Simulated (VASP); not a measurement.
Crystal: Mg16Se13S3.

```
Se S Mg
1.0
    10.79774    0.00000    0.00000
     0.00000   10.79774    0.00000
     0.00000    0.00000   10.79774
Se S Mg
26 6 32
Direct
  0.25216 0.99857 0.99721
  0.24909 0.49706 0.50152
  0.74822 0.99942 0.99921
  0.74816 0.00106 0.49958
  0.74875 0.50243 0.00000
  0.74919 0.50064 0.50107
  0.99757 0.25006 0.99685
  0.99676 0.24979 0.50003
  0.99889 0.75261 0.00210
  0.00159 0.75169 0.49784
  0.49944 0.24735 0.50080
  0.49945 0.74795 0.99909
  0.49913 0.74646 0.50033
  0.00128 0.00022 0.25230
  0.99940 0.00073 0.75035
  0.99817 0.49880 0.25255
  0.99792 0.50340 0.74744
  0.49861 0.99974 0.25156
  0.49773 0.49756 0.24932
  0.50192 0.49886 0.75115
  0.24933 0.25035 0.25300
  0.25011 0.25253 0.74733
  0.24879 0.74934 0.24762
  0.75164 0.24965 0.74702
  0.74885 0.75082 0.24753
  0.75069 0.75190 0.75241
  0.25102 0.99853 0.49978
  0.24943 0.50107 0.99799
  0.49907 0.25039 0.00123
  0.50018 0.99858 0.75410
  0.25204 0.75078 0.74925
  0.74813 0.24898 0.24786
  0.99862 0.00195 0.99782
  0.99874 0.99900 0.49924
  0.99882 0.50093 0.00166
  0.99683 0.50010 0.49774
  0.50109 0.00236 0.99976
  0.50074 0.99918 0.49925
  0.49726 0.50067 0.00211
  0.50128 0.49863 0.50138
  0.24987 0.25328 0.99960
  0.25030 0.25291 0.50278
  0.25454 0.74989 0.00096
  0.25261 0.75048 0.49871
  0.75112 0.25141 0.00092
  0.75111 0.24939 0.49747
  0.75119 0.74902 0.99953
  0.74946 0.75264 0.49962
  0.24997 0.99927 0.24838
  0.25116 0.00159 0.75223
  0.24934 0.49797 0.25176
  0.25253 0.49748 0.75160
  0.74660 0.99787 0.25011
  0.75155 0.00106 0.75026
  0.74968 0.50071 0.25293
  0.75072 0.49885 0.75142
  0.99854 0.24752 0.24896
  0.99883 0.24764 0.75079
  0.99935 0.74829 0.24861
  0.99851 0.74950 0.74815
  0.50026 0.25013 0.25105
  0.49955 0.24714 0.75149
  0.50014 0.75102 0.24893
  0.49851 0.75392 0.74577
```

```yaml
Program: VASP 6.6.1
Task: relaxation of volume and atoms at fixed shape
Functional: PBEsol
Potentials_or_basis: VASP PAW PBE potentials, release 64 (Se, S, Mg)
Cutoff: 600 eV
k_mesh: 1 × 1 × 1, shifted
Occupations: fermi-dirac, width 0.05 eV
Spin: no spin polarisation
```

At the start: pressure 0.1 GPa; volume 19.67 Å³/atom.

Where does the relaxation end?

Over 9 steps the energy falls by 8.4 meV/atom and the volume is 19.70 Å³/atom (+0.1 %); space group P1 (No. 1, to 0.1 Å) before and after.

Step by step:
```tsv
step	energy change (eV)	largest force (eV/Å)	pressure (GPa)	volume (Å³)
1	0.0000	0.7326	0.15	1258.92
2	-0.2692	0.4814	-0.11	1262.28
3	-0.4689	0.1954	-0.49	1268.42
4	-0.5094	0.1284	0.28	1254.03
5	-0.5095	0.1306	0.25	1254.52
6	-0.5281	0.0654	0.11	1257.19
7	-0.5317	0.0553	0.02	1258.96
8	-0.5339	0.0368	-0.02	1259.70
9	-0.5350	0.0236	-0.08	1260.77
```

Final structure:
```
CELL_PARAMETERS angstrom
10.80302 0.00000 0.00000
0.00000 10.80302 0.00000
0.00000 0.00000 10.80302
ATOMIC_POSITIONS crystal
Se 0.25113 0.00035 0.99849
Se 0.24945 0.50076 0.50134
Se 0.74837 0.00174 0.99993
Se 0.74883 0.00082 0.49996
Se 0.74871 0.49910 0.00106
Se 0.74944 0.49939 0.49972
Se 0.99974 0.25119 0.00023
Se 0.99968 0.24920 0.49903
Se 0.00158 0.74987 0.99875
Se 0.00141 0.75072 0.50011
Se 0.49961 0.24797 0.50032
Se 0.49888 0.75010 0.99828
Se 0.49871 0.75072 0.50095
Se 0.99952 0.00023 0.25044
Se 0.00162 0.99944 0.74904
Se 0.99929 0.49890 0.24936
Se 0.00133 0.50089 0.75065
Se 0.49932 0.00085 0.24992
Se 0.49914 0.49820 0.24914
Se 0.49881 0.49982 0.75187
Se 0.25010 0.24964 0.24948
Se 0.25119 0.24938 0.75073
Se 0.24959 0.74958 0.24952
Se 0.74847 0.24950 0.75054
Se 0.74954 0.74983 0.24962
Se 0.74913 0.75097 0.74971
S 0.25082 0.99891 0.50175
S 0.25040 0.50026 0.99933
S 0.49955 0.25024 0.00032
S 0.49822 0.99997 0.75022
S 0.25113 0.75114 0.74967
S 0.74838 0.24976 0.24879
Mg 0.00218 0.00190 0.99858
Mg 0.00585 0.00014 0.50074
Mg 0.00527 0.49970 0.99978
Mg 0.00148 0.49980 0.50015
Mg 0.49777 0.00589 0.99476
Mg 0.49386 0.00017 0.50585
Mg 0.49337 0.49453 0.99965
Mg 0.49718 0.49778 0.50202
Mg 0.25510 0.25517 0.00024
Mg 0.25067 0.24554 0.50015
Mg 0.25137 0.74594 0.99408
Mg 0.25037 0.75445 0.50497
Mg 0.74406 0.25128 0.00497
Mg 0.74857 0.24936 0.49345
Mg 0.74936 0.74939 0.99965
Mg 0.75002 0.75132 0.49958
Mg 0.25030 0.99944 0.25433
Mg 0.25554 0.99489 0.74576
Mg 0.24924 0.49948 0.24635
Mg 0.25112 0.50576 0.75478
Mg 0.74823 0.00503 0.25085
Mg 0.74454 0.00023 0.74901
Mg 0.74892 0.49441 0.24977
Mg 0.74908 0.50023 0.75154
Mg 0.99338 0.24916 0.24842
Mg 0.99962 0.24900 0.75065
Mg 0.99944 0.74948 0.24908
Mg 0.00564 0.75110 0.74942
Mg 0.50472 0.24864 0.24480
Mg 0.49998 0.24413 0.75611
Mg 0.49966 0.75058 0.24818
Mg 0.49460 0.75574 0.75043
```

Caveat: the PAW data sets were made with another functional, which shifts forces and pressure a little.

The PBEsol cell relaxation behind this (64 atoms in its input) took 52 min of wall time on 4 MPI ranks of Intel Xeon Platinum 8259CL (Skylake/Cascade Lake). Launch command: `mpirun -np 4 vasp_std > vasp.out`. The host was shared, so the time is rough.
